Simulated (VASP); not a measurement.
Set up this calculation in VASP 6.6.1, as the native input.

| Item | Value |
| --- | --- |
| Task | single point |
| Functional | LDA |
| Potentials or basis | VASP PAW LDA potentials, release 64 (Zn, Se) |
| Cutoff | 500 eV |
| k mesh | 8 × 8 × 8 |
| Occupations | gaussian, width 0.02 eV |
| Spin | no spin polarisation |
| Dipole correction | no |
| Further INCAR settings | ALGO = Normal; EDIFF = 1e-06; NBANDS = 16 |

The structure of ZnSe lies in POSCAR:

```
ZnSe
1.0
    0.0000000000      2.9650000000      2.9650000000
    2.9650000000      0.0000000000      2.9650000000
    2.9650000000      2.9650000000      0.0000000000
Zn Se
1 1
Direct
    0.0000000000      0.0000000000      0.0000000000
    0.2500000000      0.2500000000      0.2500000000
```

One way to write it, as run:

INCAR

```
  PREC = Accurate
  ENCUT = 500
  EDIFF = 1E-6
  ISMEAR = 0
  SIGMA = 0.02
  LREAL = False
  LASPH = True
  NELM = 120
  ALGO = Normal
  ISIF = 2
  LWAVE = False
  LCHARG = False
  GGA = CA
  NBANDS = 16
  GGA_COMPAT = False
```

KPOINTS

```
Automatic mesh
0
Gamma
  8 8 8
```

Potentials or basis: VASP PAW LDA potentials, release 64 (Zn, Se).

Command:

```console
$ cat potpaw_LDA.64/Zn/POTCAR potpaw_LDA.64/Se/POTCAR > POTCAR
$ mpirun -np 1 vasp_std > vasp.out
```

Results of the run:

```yaml
Pressure: -8.6 GPa
Band_gap_on_the_k_mesh: 0.55 eV
```

Caveat: the cell stands under tension; semilocal functionals underestimate gaps, and a narrow one can read as zero.

Wall time 12 s on 1 thread of Intel Xeon 8481C (shared host), peak memory 0.16 GiB.
